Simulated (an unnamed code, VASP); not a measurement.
**Two plane-wave programs on Se**

```xyz
3
Lattice="4.5048 0.0000 0.0000 -2.2524 3.9013 0.0000 0.0000 0.0000 4.9788" Properties=species:S:1:pos:R:3 pbc="T T T"
Se    0.9816    0.0000    1.6596
Se   -0.4908    0.8501    3.3192
Se    1.7616    3.0512    0.0000
```

Alike in both runs: task relaxation of cell and atoms; functional PBE; dispersion D3(BJ); k mesh 9 × 9 × 6; occupations gaussian, width 0.02 eV; no spin polarisation.

|  | VASP | unnamed code |
| --- | --- | --- |
| version | VASP 6.6.1 | unnamed code |
| potentials or method | VASP PAW PBE potentials, release 64 (Se) | scalar-relativistic, plane waves, PAW |
| plane-wave cutoff (eV) | 600 | 420 |
| valence electrons in the cell | 18 | 48 |

VASP gave:

```
gap on the k mesh at the Fermi level, each at its own relaxed structure (eV)  : 0.52
relaxed volume (Å³/atom)                                                      : 24.49
relaxed length of the cell vector where the two differ most in proportion (Å) : 5.132
```

Task: Estimate the unnamed code's values.

Result: gap on the k mesh at the Fermi level, each at its own relaxed structure (eV): 0.53; relaxed volume (Å³/atom): 24.49; relaxed length of the cell vector where the two differ most in proportion (Å): 5.129.

VASP's potentials hold 18 valence electrons a cell and the unnamed code's 48, so a difference there can come from the potentials and not from the codes.

Noted on VASP's run: the volume moved by over 15 %.

How long it took:

- unnamed code: 72 s of wall time on 2 threads of an Intel Xeon at 2.6 GHz (Ice Lake), started by `dft run input.yaml --threads 2 --pin off --max-ram 6144MiB --backend cpu --events-out ev --progress --plain --runs-dir out`.

Each time is that of a single run on a shared host, so it is rough. The unnamed code's time covers its whole relaxation, of 8 steps. The unnamed code was a development build.
